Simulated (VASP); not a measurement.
LaAl2N3, 6 atoms in the cell. Symmetry: I4/mmm, No. 139, tetragonal system. The conventional cell has a = 3.441 Å, b = 3.441 Å, c = 12.744 Å, α = 90.00°, β = 90.00°, γ = 90.00°. La (site symmetry 4/mmm) has 6 N at 2.34 to 2.43 Å within 3.1 Å. N (site symmetry 4mm) has 5 Al at 1.85 to 2.44 Å and 1 La at 2.34 Å within 2.5 Å. N (site symmetry 4/mmm) has 2 Al at 2.19 Å and 4 La at 2.43 Å within 2.9 Å. Al (site symmetry 4mm) has 6 N at 1.85 to 2.44 Å within 2.5 Å. 

- Program: VASP 6.6.1
- Task: single point
- Functional: PBE
- Potentials or basis: VASP PAW PBE potentials, release 64 (La, N, Al)
- Cutoff: 520 eV
- k mesh: 8 × 8 × 8
- Occupations: fermi-dirac, width 0.02 eV
- Spin: no spin polarisation
- Dipole correction: no
- Further INCAR settings: ALGO = Normal; EDIFF = 1e-06; NBANDS = 25

Potentials or basis: VASP PAW PBE potentials, release 64 (La, N, Al).

Command:

```sh
$ cat potpaw_PBE.64/La/POTCAR potpaw_PBE.64/N/POTCAR potpaw_PBE.64/Al/POTCAR > POTCAR
$ mpirun -np 1 vasp_std > vasp.out
```

Hardware: 1 thread of AMD EPYC 9R45 96-Core Processor (Zen 5) (shared host).

**Question.** How long does it take, and how much memory?

**Answer.** Run time: 4.8 min on 1 thread of AMD EPYC 9R45 96-Core Processor (Zen 5) (shared host), peak memory 0.4 GiB. Counts: scf iterations 15, k points 59.
